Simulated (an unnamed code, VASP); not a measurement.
CdSe in VASP and in the unnamed code

INCAR

```
PREC = Accurate
ENCUT = 520
EDIFF = 1E-7
ISMEAR = 0
SIGMA = 0.05
LREAL = False
LASPH = True
NELM = 60
ALGO = Normal
ISIF = 2
LWAVE = False
LCHARG = False
GGA = PE
NBANDS = 26
```

File KPOINTS:

```
regular mesh
0
Gamma
  6 6 4
```

File POSCAR:

```
CdSe
1.0
    4.2984999142      0.0107462498      0.0000000000
   -2.1399434318      3.7172369990      0.0000000000
    0.0000000000      0.0000000000      7.0152000000
Cd Se
2 2
Direct
    0.6666666667      0.3333333333      0.0000000000
    0.3333333333      0.6666666667      0.5000000000
    0.6666666667      0.3333333333      0.3750000000
    0.3333333333      0.6666666667      0.8750000000
```

Input for the unnamed code:

```yaml
crystal:
  lattice:
    - [4.2984999142, 0.0107462498, 0.0]
    - [-2.1399434318, 3.717236999, 0.0]
    - [0.0, 0.0, 7.0152]
  atoms:
    - { symbol: Cd, position: [0.6666666667, 0.3333333333, 0.0] }
    - { symbol: Cd, position: [0.3333333333, 0.6666666667, 0.5] }
    - { symbol: Se, position: [0.6666666667, 0.3333333333, 0.375] }
    - { symbol: Se, position: [0.3333333333, 0.6666666667, 0.875] }
basis:
  ecutwfc: 420
kpoints:
  mp_grid: { grid: [6, 6, 4] }
hamiltonian:
  xc: pbe
scf:
  occupations: { method: gaussian, width: 0.05 }
output:
  forces: true
  stress: true
  eigenvalues: true
```

Change from the starting cell: strain +0.0050 x Voigt [0, 0, 0, 0, 0, 1], atoms carried along.

Alike in both runs: task single point; functional PBE; k mesh 6 × 6 × 4; occupations gaussian, width 0.05 eV; no spin polarisation.

```csv
,VASP,unnamed code
version,VASP 6.6.1,unnamed code
potentials or method,"VASP PAW PBE potentials, release 64 (Cd, Se)","scalar-relativistic, plane waves, PAW"
plane-wave cutoff (eV),520,420
valence electrons in the cell,36,72
```

|  | VASP | unnamed code | unnamed code less VASP |
| --- | --- | --- | --- |
| gap on the k mesh at the Fermi level (eV) | 0.66 | 0.66 | 0.000 |
| least direct gap on the mesh (eV) | 0.66 | 0.66 | 0.000 |
| pressure (GPa) | 3.3 | 3.0 | -0.33 |
| traceless stress, the component that is largest in VASP (GPa) | -0.18 | -0.18 | +0.003 |
| rms of the force components (eV/Å) | 0.022 | 0.022 | -0.0004 |

Atom by atom the forces differ by 0.001 eV/Å (rms over components). With one functional, cell and mesh, what is left measures potentials, basis and numerics. VASP's potentials hold 36 valence electrons a cell and the unnamed code's 72, so a difference there can come from the potentials and not from the codes.

Cost of the runs:

- unnamed code: 19 s of wall time on 1 thread of an Arm Neoverse V2, started by `dft run input.yaml --threads 1 --pin off --max-ram 2560MiB --backend cpu --events-out ev --progress --plain --runs-dir out`.

Each run was timed once on a host shared with other jobs, which can slow it. A run may also have computed things that aren't shown. The unnamed code was a development build.
